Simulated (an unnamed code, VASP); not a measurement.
TaCo: VASP beside the unnamed code

```
Ta Co
1.0
     3.06840    0.00000    0.00000
     0.00000    3.06840    0.00000
     0.00000    0.00000    3.06840
Ta Co
1 1
Cartesian
  0.0000 0.0000 0.0000
  1.5342 1.5342 1.5342
```

Alike in both runs: task single point; functional PBEsol; k mesh 8 × 8 × 8; collinear spin.

```csv
,VASP,unnamed code
version,VASP 6.6.1,unnamed code
potentials or method,"VASP PAW PBE potentials, release 64 (Ta_pv, Co), cutoff 600 eV","plane waves, PAW"
occupations,"fermi-dirac, width 0.1 eV",fermi-dirac
valence electrons in the cell,20,30
```

|  | VASP | unnamed code | unnamed code less VASP |
| --- | --- | --- | --- |
| net moment per atom (μB) | 0.63 | 0.69 | +0.056 |
| size of the moment on the site where the two differ most (μB) | 1.09 | 1.19 | +0.102 |

VASP's potentials were made for PBE, not for PBEsol. Site moments also hang on the region over which each program counts them. VASP's potentials hold 20 valence electrons a cell and the unnamed code's 30, so a difference there can come from the potentials and not from the codes. The unnamed code's warnings: given moment on shells.

Spin-orbit coupling is off throughout.
